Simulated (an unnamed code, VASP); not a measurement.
# Two plane-wave programs on Ir

```
Ir
1.0
     4.86577    0.00000    0.00000
     0.00000    4.86577    0.00000
     0.00000    0.00000    4.86577
Ir
8
Direct
  0.00000 0.00000 0.00000
  0.50000 0.50000 0.50000
  0.25000 0.00000 0.50000
  0.75000 0.00000 0.50000
  0.50000 0.25000 0.00000
  0.50000 0.75000 0.00000
  0.00000 0.50000 0.25000
  0.00000 0.50000 0.75000
```

Alike in both runs: functional LDA; k mesh 5 × 5 × 5; occupations fermi-dirac, width 0.1 eV; no spin polarisation.

The unnamed code relaxed the structure, and its values are those at the end. VASP's run is a single point on that final structure, the one shown.

|  | VASP | unnamed code |
| --- | --- | --- |
| version | VASP 6.6.1 | unnamed code |
| potentials or method | VASP PAW LDA potentials, release 64 (Ir_sv_GW), cutoff 500 eV | plane waves (420 eV) with PAW, scalar-relativistic |
| valence electrons in the cell | 136 | 136 |

The unnamed code gave:

| Property | Result |
| --- | --- |
| pressure (GPa) | 0.0 |

Task: Estimate VASP's values.

Result: Pressure (GPa): -1.8.

LDA's correlation is that of Perdew and Zunger in VASP and of Perdew and Wang (1992) in the unnamed code.

Spin-orbit coupling is off throughout.
